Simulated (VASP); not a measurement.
# Al2Ru (C2/m) in VASP: a series of runs

The runs below take Al2Ru through single point, with PBEsol.

Everything below comes from runs of VASP 6.6.1. Logs are shortened: lines on timing, memory, paths and dates and some standing lists are left out, and cuts for length are marked.

### 1 The cell of the first run

Symmetry: C2/m, No. 12, monoclinic system. The conventional cell has a = 8.871 Å, b = 3.121 Å, c = 3.121 Å, α = 90.00°, β = 108.29°, γ = 90.00°. Al (site symmetry m) has 5 Ru at 2.55 to 2.87 Å and 9 Al at 2.65 to 3.12 Å within 3.4 Å. Within 3.4 Å of Ru (site symmetry 2/m) lie 10 Al at 2.55 to 2.87 Å and 4 Ru at 3.12 Å.

### 2 Single point, PBEsol (shear of c along a, cell held: +4.0 %, then relaxed in part)

Contents of INCAR:

```
SYSTEM = Al2Ru
  PREC = Accurate
  ENCUT = 520
  EDIFF = 1E-7
  ISMEAR = 0
  SIGMA = 0.1
  LREAL = .FALSE.
  LASPH = .TRUE.
  NELM = 80
  ALGO = Fast
  ISIF = 2
  LWAVE = .FALSE.
  LCHARG = .TRUE.
  GGA = PS
  LELF = .TRUE.
  LVHAR = .TRUE.
  NBANDS = 29
```

Contents of KPOINTS:

```
Automatic mesh
0
G
  12 12 4
  0 0 0
```

Contents of POSCAR:

```
Al2Ru
1.0
    3.1213577630      0.0000000000      0.0000000000
    0.0000000000      3.1213577630      0.0000000000
    0.3369241661      0.0000000000      8.4231041537
Al Ru
4 2
Direct
    0.5001463231      0.5000000000      0.1590290236
   -0.0001463231      0.0000000000      0.3409709764
    0.0001463231      0.0000000000      0.6590290236
    0.4998536769      0.5000000000      0.8409709764
    0.0000000000      0.0000000000      0.0000000000
    0.5000000000      0.5000000000      0.5000000000
```

Potentials or basis: VASP PAW PBE potentials, release 64 (Al, Ru_pv).

Run with:

```console
$ cat potpaw_PBE.64/Al/POTCAR potpaw_PBE.64/Ru_pv/POTCAR > POTCAR
$ mpirun -np 1 vasp_std > vasp.out
```

OUTCAR:

```text
SYSTEM = Al2Ru
   PREC = Accurate
   ENCUT = 520
   EDIFF = 1E-7
   ISMEAR = 0
   LREAL = .FALSE.
   LASPH = .TRUE.
   NELM = 80
   ISIF = 2
   GGA = PS

 ion  position               nearest neighbor table
   1  0.500  0.500  0.159-   5 2.55   5 2.55   5 2.61   5 2.61   2 2.65   2 2.65   4 2.68   2 2.72
                             2 2.72   6 2.87
   2  1.000  0.000  0.341-   6 2.55   6 2.55   6 2.61   6 2.61   1 2.65   1 2.65   3 2.68   1 2.72
                             1 2.72   5 2.87
   3  0.000  0.000  0.659-   6 2.55   6 2.55   6 2.61   6 2.61   4 2.65   4 2.65   2 2.68   4 2.72
                             4 2.72   5 2.87
   4  0.500  0.500  0.841-   5 2.55   5 2.55   5 2.61   5 2.61   3 2.65   3 2.65   1 2.68   3 2.72
                             3 2.72   6 2.87
   5  0.000  0.000  0.000-   1 2.55   4 2.55   1 2.55   4 2.55   1 2.61   1 2.61   4 2.61   4 2.61
                             3 2.87   2 2.87
   6  0.500  0.500  0.500-   2 2.55   3 2.55   2 2.55   3 2.55   3 2.61   3 2.61   2 2.61   2 2.61
                             1 2.87   4 2.87

  LATTYP: Found a simple monoclinic cell.
 ALAT       =     3.1213577630
 B/A-ratio  =     1.0000000000
 C/A-ratio  =     2.7006964865
 COS(beta)  =    -0.0399680383

  Lattice vectors:

 A1 = (   3.1213577630,   0.0000000000,   0.0000000000)
 A2 = (   0.0000000000,  -3.1213577630,   0.0000000000)
 A3 = (  -0.3369241661,   0.0000000000,  -8.4231041537)

Analysis of symmetry for initial positions (statically):
=====================================================================
 Subroutine PRICEL returns following result:

  LATTYP: Found a base centered monoclinic cell.
 ALAT       =     8.8714009063
 B/A-ratio  =     0.3518449674
 C/A-ratio  =     0.3518449674
 COS(beta)  =    -0.3138662796

  Lattice vectors:

 A1 = (  -1.3922167985,   1.5606788815,   4.2115520769)
 A2 = (  -1.3922167985,  -1.5606788815,   4.2115520769)
 A3 = (   3.1213577630,   0.0000000000,  -0.0000000000)

   2 primitive cells build up your supercell.

 Routine SETGRP: Setting up the symmetry group for a
 simple monoclinic supercell.

 Subroutine GETGRP returns: Found  4 space group operations
 (whereof  4 operations were pure point group operations)
 out of a pool of  4 trial point group operations.

The static configuration has the point symmetry C_2h.

Analysis of symmetry for dynamics (positions and initial velocities):
=====================================================================
[... 126 lines left out ...]
   LREAL  =      F    real-space projection
   EDIFFG = 0.1E-05   stopping-criterion for IOM
   NSW    =      0    number of steps for IOM
   IBRION =     -1    ionic relax: 0-MD 1-quasi-New 2-CG
   NFREE  =      0    steps in history (QN), initial steepest desc. (CG)
   ISIF   =      2    stress and relaxation
   ISYM   =      2    0-nonsym 1-usesym 2-fastsym
   POTIM  = 0.5000    time-step for ionic-motion
   TEBEG  =    0.0;   TEEND  =   0.0 temperature during run
   PSTRESS=    0.0 pullay stress
   NELECT =      40.0000    total number of electrons
   NUPDOWN=      -1.0000    fix difference up-down
   EMIN   =  10.00;   EMAX   =-10.00  energy-range for DOS
   EFERMI =   0.00;   METHOD = LEGACY
   ISMEAR =     0;   SIGMA  =   0.10  broadening in eV -4-tet -1-fermi 0-gaus
   EFERMI_NEDOS =   21; number of points for ismear=-14 and -15
   IALGO  =     68    algorithm
   IMIX   =      4    mixing-type and parameters
     AMIX     =   0.40;   BMIX     =  1.00
     AMIX_MAG =   1.60;   BMIX_MAG =  1.00
  volume/ion in A,a.u.               =      13.68        92.30
  Fermi-wavevector in a.u.,A,eV,Ry     =   1.288373  2.434673 22.584391  1.659906
  Thomas-Fermi vector in A             =   2.420331
   LORBIT       =      0    0 simple, 1 ext, 2 COOP (PROOUT), +10 PAW based schemes
   GGA     = PS    functional components
   LHFCALC =     F    Hartree Fock is set to
   AEXX    =    0.0000 exact exchange contribution
   IVDW    =     0    specifies the selected vdW correction
   LEPSILON=     F    determine dielectric tensor
   LRPA    =     F    only Hartree local field effects (RPA)
 non-spin polarized calculation
 RMM-DIIS sequential band-by-band and
 Gauss-broadening in eV      SIGMA  =   0.10
  energy-cutoff  :      520.00
  volume of cell :       82.07
 maximum number of plane-waves:      2240
   NGX = 11   NGY = 11   NGZ = 31

 number of electron      39.9999989 magnetization

 Free energy of the ion-electron system (eV)
  ---------------------------------------------------
  ext. energy  EPLUGINS =         0.00000000
  ---------------------------------------------------
  free energy    TOTEN  =       -40.58828985 eV

  energy without entropy =      -40.58499599  energy(sigma->0) =      -40.58664292

 E-fermi :  10.5824     XC(G=0): -12.0306

 val. band max:       10.5480298423   @ k =   0.3333   0.3333   0.0000
 cond. band min:      10.6533357091   @ k =   0.2500   0.3333   0.0000
 fundamental gap:      0.1053058668
 Fermi energy:        10.5823694930

 k-point     1 :       0.0000    0.0000    0.0000
  band No.  band energies     occupation
      1     -32.0260      2.00000
      2     -32.0259      2.00000
      3     -32.0244      2.00000
      4     -32.0243      2.00000
      5     -31.9436      2.00000
      6     -31.9411      2.00000
[... 757 lines left out ...]
     28      16.9781      0.00000
     29      18.7537      0.00000

 [... further k-points ...]

------------------------ aborting loop because EDIFF is reached ----------------------------------------

  FORCE on cell =-STRESS in cart. coord.  units (eV):
  Direction    XX          YY          ZZ          XY          YZ          ZX
  --------------------------------------------------------------------------------------
  -------------------------------------------------------------------------------------
  Total        0.0402019      0.1999675      0.2261216      0.0000000      0.0000000     -3.5390089
  in kB        0.7848705      3.9040092      4.4146203      0.0000000      0.0000000    -69.0928275
  external PRESSURE =       3.0345000 kB  Pullay stress =       0.0000000 kB

 VOLUME and BASIS-vectors are now :
 -----------------------------------------------------------------------------
  energy-cutoff  :      520.00
  volume of cell :       82.07
      direct lattice vectors                 reciprocal lattice vectors
     3.121357763  0.000000000  0.000000000     0.320373400  0.000000000 -0.012814936
     0.000000000  3.121357763  0.000000000     0.000000000  0.320373400  0.000000000
     0.336924166  0.000000000  8.423104154     0.000000000  0.000000000  0.118721077

 POSITION                                       TOTAL-FORCE (eV/Angst)
 -----------------------------------------------------------------------------------
      1.61472      1.56068      1.33952         0.001980      0.000000      0.001374
      3.23578      0.00000      2.87203        -0.001980      0.000000     -0.001374
      0.22250      0.00000      5.55107         0.001980      0.000000      0.001374
      1.84357      1.56068      7.08359        -0.001980      0.000000     -0.001374
      0.00000      0.00000      0.00000         0.000000      0.000000      0.000000
      1.72914      1.56068      4.21155         0.000000     -0.000000     -0.000000
 -----------------------------------------------------------------------------------
    total drift:                                0.000000      0.000000     -0.000000

  FREE ENERGIE OF THE ION-ELECTRON SYSTEM (eV)
  ---------------------------------------------------
  free  energy   TOTEN  =       -40.5882898481 eV

  energy  without entropy=      -40.5849959932  energy(sigma->0) =      -40.58664292
```

OSZICAR:

```text
N       E                     dE             d eps       ncg     rms          rms(c)
DAV:   1     0.285890359021E+03    0.28589E+03   -0.21122E+04 11700   0.130E+03
DAV:   2    -0.317875095688E+02   -0.31768E+03   -0.30653E+03 11410   0.345E+02
[... 11 lines left out ...]
RMM:  14    -0.405882903275E+02   -0.23217E-05   -0.43424E-05 14693   0.318E-02    0.143E-02
RMM:  15    -0.405882913997E+02   -0.10723E-05   -0.45239E-06 14317   0.105E-02    0.442E-02
RMM:  16    -0.405882957864E+02   -0.43866E-05   -0.30030E-06 12435   0.103E-02    0.100E-01
RMM:  17    -0.405882896094E+02    0.61770E-05   -0.79326E-06 12352   0.166E-02    0.224E-03
RMM:  18    -0.405882898983E+02   -0.28887E-06   -0.34448E-07  9745   0.365E-03    0.961E-03
RMM:  19    -0.405882898481E+02    0.50166E-07   -0.87469E-08  6667   0.189E-03
   1 F= -.40588290E+02 E0= -.40586643E+02  d E =-.329385E-02
```

It took 5.2 min on 1 thread of Intel Xeon Platinum 8488C (Sapphire Rapids), shared host; peak memory 0.44 GiB.

What came out:

```yaml
Free_energy: -40.5883 eV
Pressure: 0.3 GPa
Band_gap_on_the_k_mesh: zero (bands 20 and 21 overlap by 0.17 eV)
```

Forces on the atoms (eV/Å):
```
Al   0.002  0.000  0.001
Al  -0.002  0.000 -0.001
Al   0.002  0.000  0.001
Al  -0.002  0.000 -0.001
Ru   0.000  0.000  0.000
Ru   0.000  0.000  0.000
```

Levels at points of the mesh, in eV from the Fermi level:
```tsv
k point	band 18	band 19	band 20	band 21	band 22	band 23
(0.00, 0.00, 0.00)	-1.60	-0.99	-0.96	2.38	3.11	3.13
(0.50, 0.00, 0.00)	-2.33	-1.47	-1.47	0.49	0.49	2.86
(0.00, 0.50, 0.00)	-2.36	-1.46	-1.46	0.49	0.49	2.92
(0.50, 0.50, 0.00)	-1.35	-0.32	-0.32	0.24	0.24	1.75
(0.00, 0.00, 0.50)	-1.82	-0.98	-0.98	3.95	3.95	4.03
(0.50, 0.00, 0.50)	-2.51	-1.47	-1.45	0.51	0.58	2.75
(0.00, 0.50, 0.50)	-2.59	-1.46	-1.46	0.54	0.54	3.04
(0.50, 0.50, 0.50)	-1.73	-0.47	-0.47	0.24	0.24	1.20
```

Caveat: the cell differs from its parent crystal (shear of c along a, cell held: +4.0 %, then relaxed in part); the PAW data sets were made with another functional, which shifts forces and pressure a little.

### 3 Single point, PBEsol (shear of c along a, cell held: +6.0 %, then relaxed in part)

Contents of INCAR:

```
ALGO     = Fast           # electronic algorithm
EDIFF    = 1E-7           # SCF threshold, eV
ENCUT    = 520            # plane-wave cutoff, eV
GGA      = PS             # functional
ISIF     = 2              # what is computed and relaxed
ISMEAR   = 0              # smearing method
LASPH    = T              # aspherical terms in the spheres
LCHARG   = F              # write CHGCAR
LREAL    = F              # projectors in reciprocal space
LWAVE    = F              # write WAVECAR
NBANDS   = 29             # bands
NELM     = 80             # most SCF steps
PREC     = Accurate       # precision mode
SIGMA    = 0.1            # smearing width, eV
```

Contents of KPOINTS:

```
k-points
0
Gamma
  12 12 4
```

Contents of POSCAR:

```
Al2Ru
1.0
    3.1213577630      0.0000000000      0.0000000000
    0.0000000000      3.1213577630      0.0000000000
    0.5053862492      0.0000000000      8.4231041537
Al Ru
4 2
Direct
    0.5002102023      0.5000000000      0.1589631829
   -0.0002102023      0.0000000000      0.3410368171
    0.0002102023      0.0000000000      0.6589631829
    0.4997897977      0.5000000000      0.8410368171
    0.0000000000      0.0000000000      0.0000000000
    0.5000000000      0.5000000000      0.5000000000
```

Potentials or basis: VASP PAW PBE potentials, release 64 (Al, Ru_pv).

Run with:

```console
$ cat potpaw_PBE.64/Al/POTCAR potpaw_PBE.64/Ru_pv/POTCAR > POTCAR
$ mpirun -np 1 vasp_std > vasp.out
```

Run time: 4.5 min. Hardware: 1 thread of Intel Xeon Platinum 8488C (Sapphire Rapids), shared host; peak memory 0.44 GiB.

Results (log left out):

```
Free energy            : -40.5001 eV
Pressure               : 0.6 GPa
Band gap on the k mesh : zero (bands 20 and 21 overlap by 0.26 eV)
```

Stress tensor (GPa, compression positive):
```
  0.13   0.00 -10.32
  0.00   0.81   0.00
-10.32   0.00   0.97
```

Levels at points of the mesh, in eV from the Fermi level:
| k point | band 17 | band 18 | band 19 | band 20 | band 21 | band 22 | band 23 | band 24 |
| --- | --- | --- | --- | --- | --- | --- | --- | --- |
| (0.00, 0.00, 0.00) | -1.62 | -1.61 | -0.99 | -0.96 | 2.36 | 3.10 | 3.14 | 4.55 |
| (0.50, 0.00, 0.00) | -2.29 | -2.29 | -1.47 | -1.47 | 0.48 | 0.48 | 2.79 | 2.79 |
| (0.00, 0.50, 0.00) | -2.35 | -2.35 | -1.47 | -1.47 | 0.48 | 0.48 | 2.91 | 2.91 |
| (0.50, 0.50, 0.00) | -1.41 | -1.41 | -0.26 | -0.26 | 0.24 | 0.24 | 1.68 | 1.68 |
| (0.00, 0.00, 0.50) | -1.83 | -1.83 | -0.98 | -0.98 | 3.88 | 3.88 | 4.02 | 4.02 |
| (0.50, 0.00, 0.50) | -2.61 | -2.38 | -1.48 | -1.44 | 0.48 | 0.59 | 2.60 | 3.52 |
| (0.00, 0.50, 0.50) | -2.59 | -2.59 | -1.46 | -1.46 | 0.54 | 0.54 | 3.02 | 3.02 |
| (0.50, 0.50, 0.50) | -1.72 | -1.72 | -0.43 | -0.43 | 0.24 | 0.24 | 1.16 | 1.16 |

Caveat: the cell differs from its parent crystal (shear of c along a, cell held: +6.0 %, then relaxed in part); the PAW data sets were made with another functional, which shifts forces and pressure a little.
